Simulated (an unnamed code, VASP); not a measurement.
# One calculation of W16N, two programs

```
CELL_PARAMETERS angstrom
6.32000 0.00000 0.00000
0.00000 6.32000 0.00000
0.00000 0.00000 6.32000
ATOMIC_POSITIONS crystal
W 0.00450 0.99904 0.99960
W 0.49271 0.97618 0.99960
W 0.00450 0.50079 0.99960
W 0.00757 0.99690 0.49960
W 0.24551 0.24992 0.25048
W 0.49271 0.52366 0.99960
W 0.49940 0.99720 0.49960
W 0.75726 0.24992 0.27317
W 0.00757 0.50294 0.49960
W 0.24242 0.74992 0.25267
W 0.24551 0.24992 0.74872
W 0.49940 0.50264 0.49960
W 0.75063 0.74992 0.25235
W 0.75725 0.24992 0.72604
W 0.24242 0.74992 0.74652
W 0.75063 0.74992 0.74685
N 0.62468 0.24992 0.99961
```

Alike in both runs: functional PBE; k mesh 3 × 3 × 3; occupations gaussian, width 0.15 eV; no spin polarisation.

The unnamed code relaxed the structure, and its values are those at the end. VASP's run is a single point on that final structure, the one shown.

|  | VASP | unnamed code |
| --- | --- | --- |
| version | VASP 6.6.1 | unnamed code |
| potentials or method | VASP PAW PBE potentials, release 64 (W_sv, N) | scalar-relativistic, plane waves, PAW |
| plane-wave cutoff (eV) | 520 | 420 |
| valence electrons in the cell | 229 | 229 |

|  | VASP | unnamed code | unnamed code less VASP |
| --- | --- | --- | --- |
| rms of the force components (eV/Å) | 0.029 | 0.001 | -0.0278 |

Spin-orbit coupling is off throughout.

Time and hardware:

- unnamed code: 57 s of wall time on 4 threads of an Arm Neoverse V2, started by `dft run input.yaml --threads 4 --pin off --max-ram 10240MiB --backend cpu --events-out ev --progress --plain --runs-dir out`.

Each time is that of a single run on a host shared with other jobs, which can slow it. The unnamed code's time covers its whole relaxation, of 6 steps. The unnamed code was a development build. These times show the scale of the cost.
